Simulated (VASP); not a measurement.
Here is a VASP 6.6.1 calculation.

The input INCAR:

```
PREC = Accurate
ENCUT = 520
EDIFF = 1E-6
ISMEAR = 0
SIGMA = 0.1
LREAL = F
LASPH = T
NELM = 80
ALGO = Normal
ISIF = 2
LWAVE = F
LCHARG = F
GGA = PS
NBANDS = 15
```

The input KPOINTS:

```
Automatic mesh
0
Gamma
  16 16 8
```

POSCAR

```
FeSi2
1.0
    2.6814844541      0.0000000000      0.0000000000
    0.0000000000      2.6814844541      0.0000000000
    0.0000000000      0.0000000000      5.1126034760
Fe Si
1 2
Direct
    0.0000000000      0.0000000000      0.0000000000
    0.5000000000      0.5000000000      0.2717655269
    0.5000000000      0.5000000000      0.7282344731
```

Potentials or basis: VASP PAW PBE potentials, release 64 (Fe, Si).

The run is started by

```console
$ cat potpaw_PBE.64/Fe/POTCAR potpaw_PBE.64/Si/POTCAR > POTCAR
$ mpirun -np 1 vasp_std > vasp.out
```

Q: Predict the band gap on the k mesh.

A: Zero (bands 8 and 9 overlap by 0.37 eV).

Q: Predict the pressure.

A: -0.5 GPa.

Q: Estimate the largest force.

A: 0.020 eV/Å.

Forces in eV/Å, atoms in the order of the input:
```
Fe   0.000  0.000  0.000
Si   0.000  0.000  0.020
Si   0.000  0.000 -0.020
```

Caveat: the PAW data sets were made with another functional, which shifts forces and pressure a little; the run has no spin polarisation. Spin polarisation is off, so any magnetic state and its effect on volume and gap are missing.

The PBEsol single point behind this (3 atoms in its input) took 2.7 min on one MPI rank of Intel Xeon 8259CL. The host was shared with other jobs.
